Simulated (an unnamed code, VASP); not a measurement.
**Two plane-wave programs on WBr4F2**

File INCAR:

```
PREC = Accurate ; ENCUT = 600
EDIFF = 1E-7 ; ISMEAR = 0
SIGMA = 0.15 ; LREAL = F
LASPH = T ; NELM = 80
ALGO = Normal ; ISIF = 3
LWAVE = F ; LCHARG = F
GGA = PE ; IBRION = 2
NSW = 36 ; EDIFFG = -0.08
```

File KPOINTS:

```
regular mesh
0
Gamma
  3 3 3
```

File POSCAR:

```
WBr4F2
1.0
   -3.5000000000      3.5000000000      3.4600000000
    3.5000000000     -3.5000000000      3.4600000000
    3.5000000000      3.5000000000     -3.4600000000
W Br F
1 4 2
Direct
    0.0000000000      0.0000000000      0.0000000000
    0.2475000000      0.7525000000      0.0000000000
    0.7525000000      0.2475000000      0.0000000000
    0.7525000000      0.7525000000      0.5050000000
    0.2475000000      0.2475000000      0.4950000000
    0.7330000000      0.7330000000      0.0000000000
    0.2670000000      0.2670000000      0.0000000000
```

Input for the unnamed code:

```yaml
crystal:
  lattice:
    - [-3.5, 3.5, 3.46]
    - [3.5, -3.5, 3.46]
    - [3.5, 3.5, -3.46]
  atoms:
    - { symbol: W, position: [0.0, 0.0, 0.0] }
    - { symbol: Br, position: [0.2475, 0.7525, 0.0] }
    - { symbol: Br, position: [0.7525, 0.2475, 0.0] }
    - { symbol: Br, position: [0.7525, 0.7525, 0.505] }
    - { symbol: Br, position: [0.2475, 0.2475, 0.495] }
    - { symbol: F, position: [0.733, 0.733, 0.0] }
    - { symbol: F, position: [0.267, 0.267, 0.0] }
basis:
  ecutwfc: 420
kpoints:
  mp_grid: { grid: [3, 3, 3] }
hamiltonian:
  xc: pbe
scf:
  occupations: { method: gaussian, width: 0.15 }
  lower_state_search: "off"
output:
  forces: true
  stress: true
  eigenvalues: true
relax:
  adjacent_minimum: "off"
  f_tol: 0.08
  max_steps: 16
  cell: { stress_tol: 0.8 }
```

Alike in both runs: task relaxation of cell and atoms; functional PBE; k mesh 3 × 3 × 3; occupations gaussian, width 0.15 eV; no spin polarisation.

|  | VASP | unnamed code |
| --- | --- | --- |
| version | VASP 6.6.1 | unnamed code |
| potentials or method | VASP PAW PBE potentials, release 64 (W_sv, Br, F), cutoff 600 eV | scalar-relativistic, plane waves, PAW |
| valence electrons in the cell | 56 | 56 |

|  | VASP | unnamed code | unnamed code less VASP |
| --- | --- | --- | --- |
| gap on the k mesh at the Fermi level, each at its own relaxed structure (eV) | 0.86 | 0.83 | -0.024 |
| relaxed volume (Å³/atom) | 33.75 | 33.64 | -0.107 |
| relaxed length of the cell vector where the two differ most in proportion (Å) | 6.746 | 6.741 | -0.0057 |

The k mesh is coarse, so the values compare programs but aren't converged. Neither program's run includes spin-orbit coupling. Noted on VASP's run: the volume moved by over 15 %.

Run times:

- unnamed code: 72 s of wall time on 1 thread of an Intel Xeon at 2.5 GHz (Skylake/Cascade Lake), started by `dft run input.yaml --threads 1 --pin off --max-ram 2560MiB --backend cpu --events-out ev --progress --plain --runs-dir out`.

Each time is that of a single run on a shared host, so it is rough. The unnamed code's time covers its whole relaxation, of 8 steps. The unnamed code was a development build.
